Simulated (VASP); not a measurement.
The system is Ga4AsP3.

```xyz
64
Lattice="10.9877 0.0000 0.0000 0.0000 10.9877 0.0000 0.0000 0.0000 10.9877" Properties=species:S:1:pos:R:3 pbc="T T T"
Ga   10.9672    0.0025    0.0175
Ga   10.9875    0.0246    5.5274
Ga   10.9647    5.5093   10.9790
Ga    0.0275    5.4874    5.5116
Ga    5.5034   10.9861   10.9453
Ga    5.5096   10.9787    5.4531
Ga    5.5041    5.4917    0.0099
Ga    5.4840    5.4877    5.4830
Ga    2.7480    2.7401    0.0214
Ga    2.7321    2.7427    5.4732
Ga    2.7678    8.2006    0.0248
Ga    2.7587    8.2478    5.5336
Ga    8.2054    2.7619    0.0123
Ga    8.2337    2.7567    5.4977
Ga    8.2040    8.2318   10.9762
Ga    8.2771    8.2472    5.5028
Ga    2.7274   10.9673    2.7437
Ga    2.7450    0.0175    8.2425
Ga    2.7464    5.4822    2.7178
Ga    2.7504    5.4830    8.2291
Ga    8.2315    0.0017    2.6969
Ga    8.2671   10.9822    8.2453
Ga    8.1928    5.4732    2.7422
Ga    8.2456    5.5150    8.2200
Ga    0.0099    2.7214    2.7378
Ga   10.9852    2.7530    8.2262
Ga   10.9565    8.2344    2.7306
Ga    0.0054    8.2522    8.2675
Ga    5.4990    2.7657    2.7750
Ga    5.5542    2.7373    8.2351
Ga    5.4803    8.2453    2.7410
Ga    5.4746    8.2218    8.2433
As    1.3561    1.3775    1.3462
As    1.3563    6.9246    6.8794
As    4.1558    4.1201    1.4317
As    4.1154    9.5988    6.8516
As    9.6048    9.5947    6.8881
As    4.0700    6.8390    4.1371
As    1.3464    9.6277    4.1284
As    6.8996    4.1516    9.6432
P     1.3354    1.3685    6.8965
P     1.3713    6.8579    1.3438
P     6.8675    1.3808    1.3752
P     6.8776    1.3218    6.8707
P     6.8519    6.8592    1.3524
P     6.8776    6.8750    6.8587
P     4.0906    4.1173    6.8637
P     4.1030    9.6159    1.3754
P     9.6366    4.0882    1.3499
P     9.6021    4.1176    6.8643
P     9.5971    9.6154    1.4034
P     4.1398    1.4008    4.1328
P     4.1105    1.3721    9.5956
P     4.1124    6.8490    9.6370
P     9.6221    1.3812    4.1324
P     9.6243    1.3900    9.5757
P     9.6184    6.8530    4.1297
P     9.6257    6.8593    9.5908
P     1.3826    4.1115    4.1231
P     1.3636    4.1434    9.6362
P     1.4164    9.6157    9.6182
P     6.8952    4.1213    4.1016
P     6.8751    9.5771    4.1092
P     6.8784    9.6125    9.5981
```

| Item | Value |
| --- | --- |
| Program | VASP 6.6.1 |
| Task | relaxation of volume and atoms at fixed shape |
| Functional | PBEsol |
| Potentials or basis | VASP PAW PBE potentials, release 64 (Ga_d, As, P) |
| Cutoff | 500 eV |
| k mesh | 1 × 1 × 1, shifted |
| Occupations | fermi-dirac, width 0.05 eV |
| Spin | no spin polarisation |

At the start: pressure 0.2 GPa; volume 20.73 Å³/atom.

How do energy, volume and symmetry change on relaxing?

Over 12 steps the energy falls by 15.5 meV/atom and the volume is 20.70 Å³/atom (-0.1 %); space group P1 (No. 1, to 0.1 Å) before and after.

The path:
```csv
step,energy change (eV),largest force (eV/Å),pressure (GPa),volume (Å³)
1,0.0000,1.2006,0.16,1326.55
2,-0.7459,0.4485,-0.27,1330.42
3,-0.8191,0.4964,-0.38,1332.11
4,-0.9348,0.1859,0.17,1322.42
5,-0.9470,0.1897,0.44,1317.84
6,-0.9788,0.1334,-0.14,1327.22
7,-0.9788,0.1348,-0.11,1326.86
8,-0.9869,0.0599,-0.01,1325.15
9,-0.9876,0.0708,0.03,1324.41
10,-0.9909,0.0463,0.01,1324.79
11,-0.9922,0.0444,-0.01,1325.19
12,-0.9940,0.0205,0.00,1325.00
```

Final structure:
```
Ga As P
1.0
    10.98345    0.00000    0.00000
     0.00000   10.98345    0.00000
     0.00000    0.00000   10.98345
Ga As P
32 8 24
Direct
  0.99596 0.99611 0.99777
  0.99893 0.00792 0.50066
  0.99891 0.49901 0.99972
  0.99623 0.49634 0.49695
  0.49991 0.00024 0.99934
  0.50500 0.00226 0.49686
  0.50114 0.50630 0.00099
  0.50306 0.49531 0.50297
  0.25010 0.24996 0.99325
  0.25025 0.24992 0.50004
  0.25007 0.75014 0.00097
  0.24976 0.75026 0.50124
  0.75323 0.24702 0.00378
  0.75017 0.25025 0.50096
  0.74916 0.75017 0.00003
  0.74708 0.74688 0.49576
  0.25731 0.00051 0.24875
  0.24652 0.00359 0.75330
  0.24169 0.49919 0.24967
  0.25400 0.49573 0.75339
  0.75116 0.99919 0.24933
  0.74536 0.00337 0.75340
  0.74853 0.49912 0.24924
  0.75493 0.50328 0.74611
  0.99629 0.25276 0.25286
  0.99907 0.25129 0.75040
  0.99480 0.74676 0.24569
  0.00026 0.75040 0.75821
  0.50439 0.24709 0.25358
  0.49793 0.24608 0.74615
  0.50378 0.75305 0.24621
  0.50363 0.74706 0.75333
  0.12364 0.12512 0.12376
  0.12350 0.62188 0.62748
  0.37515 0.37443 0.12564
  0.37706 0.87719 0.62701
  0.87299 0.87541 0.62627
  0.37638 0.62343 0.37357
  0.12293 0.87620 0.37270
  0.62647 0.37499 0.87361
  0.12459 0.12814 0.62641
  0.12215 0.62477 0.12286
  0.62579 0.12277 0.12564
  0.62543 0.12550 0.62376
  0.62695 0.62637 0.12501
  0.62577 0.62395 0.62421
  0.37526 0.37244 0.62492
  0.37715 0.87475 0.12282
  0.87442 0.37565 0.12593
  0.87504 0.37392 0.62397
  0.87255 0.87372 0.12340
  0.37713 0.12532 0.37607
  0.37552 0.12438 0.87367
  0.37493 0.62558 0.87607
  0.87229 0.12679 0.37456
  0.87477 0.12466 0.87500
  0.87286 0.62245 0.37276
  0.87417 0.62488 0.87734
  0.12286 0.37314 0.37605
  0.12371 0.37498 0.87438
  0.12560 0.87565 0.87749
  0.62705 0.37383 0.37596
  0.62641 0.87530 0.37259
  0.62457 0.87498 0.87667
```

Caveat: the PAW data sets were made with another functional, which shifts forces and pressure a little.

Timing: the PBEsol cell relaxation behind this (64 atoms in its input) took 43 min of wall time on 4 MPI ranks of Intel Xeon Platinum 8259CL (Skylake/Cascade Lake). The command was `mpirun -np 4 vasp_std > vasp.out`. The host was shared, so the time is rough.
